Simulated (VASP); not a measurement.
Crystal: SiB5C.

```
Si B C
1.0
     3.15851    0.00000    0.00000
     0.00000    3.15851    0.00000
     0.00000    0.00000    5.68339
Si B C
1 5 1
Direct
  0.50000 0.50000 0.00000
  0.00000 0.50000 0.30298
  0.00000 0.50000 0.69702
  0.50000 0.00000 0.30298
  0.50000 0.00000 0.69702
  0.00000 0.00000 0.00000
  0.00000 0.00000 0.50000
```

The cell was generated, and may not be a known phase.

| Property | Result |
| --- | --- |
| Program | VASP 6.6.1 |
| Task | relaxation of cell and atoms |
| Functional | PBE |
| Potentials or basis | VASP PAW PBE potentials, release 64 (Si, B, C) |
| Cutoff | 600 eV |
| k mesh | 5 × 5 × 3 |
| Occupations | gaussian, width 0.2 eV |
| Spin | no spin polarisation |

At the start: pressure -24.1 GPa; volume 8.10 Å³/atom.

Question: How do energy, volume and symmetry change on relaxing?

Answer: Over 11 steps the energy falls by 163.4 meV/atom and the volume is 7.05 Å³/atom (-13.0 %); space group P4/mmm (No. 123, to 0.1 Å) before and after.

Step by step:
| step | energy change (eV) | largest force (eV/Å) | pressure (GPa) | volume (Å³) |
| --- | --- | --- | --- | --- |
| 1 | 0.0000 | 0.0811 | -24.07 | 56.70 |
| 2 | -0.7715 | 0.6563 | 5.79 | 47.28 |
| 3 | -0.7822 | 0.5935 | 1.34 | 48.14 |
| 4 | -0.9557 | 0.4494 | 6.13 | 47.51 |
| 5 | -0.5801 | 1.1020 | 25.66 | 45.38 |
| 6 | -1.0495 | 0.0736 | 10.26 | 46.99 |
| 7 | -1.1369 | 0.1214 | 2.13 | 48.72 |
| 8 | -1.1380 | 0.2007 | 1.01 | 49.04 |
| 9 | -1.1382 | 0.1815 | 1.25 | 48.97 |
| 10 | -1.1427 | 0.1019 | 0.35 | 49.16 |
| 11 | -1.1437 | 0.0557 | -0.35 | 49.32 |

Final structure:
```xyz
7
Lattice="2.8960 0.0000 0.0000 0.0000 2.8960 0.0000 0.0000 0.0000 5.8809" Properties=species:S:1:pos:R:3 pbc="T T T"
Si    1.4480    1.4480    0.0000
B     0.0000    1.4480    1.7243
B     2.8960    1.4480    4.1566
B     1.4480    0.0000    1.7243
B     1.4480    0.0000    4.1566
B     0.0000    0.0000    0.0000
C     0.0000    0.0000    2.9405
```

Caveat: the k points lie up to 0.43 Å⁻¹ apart in the final cell, too coarse for converged energies and pressures of a metal; an odd number of electrons without spin polarisation forces a metal; a magnetic or distorted state may lie lower; the relaxation stopped at a loose force limit of 0.08 eV/Å, so its end isn't a converged minimum.

The PBE cell relaxation behind this (7 atoms in its input) took 2.2 min of wall time on one MPI rank of Intel Xeon 8481C. Command: `mpirun -np 1 vasp_std > vasp.out`. The host was shared, so the time is rough.
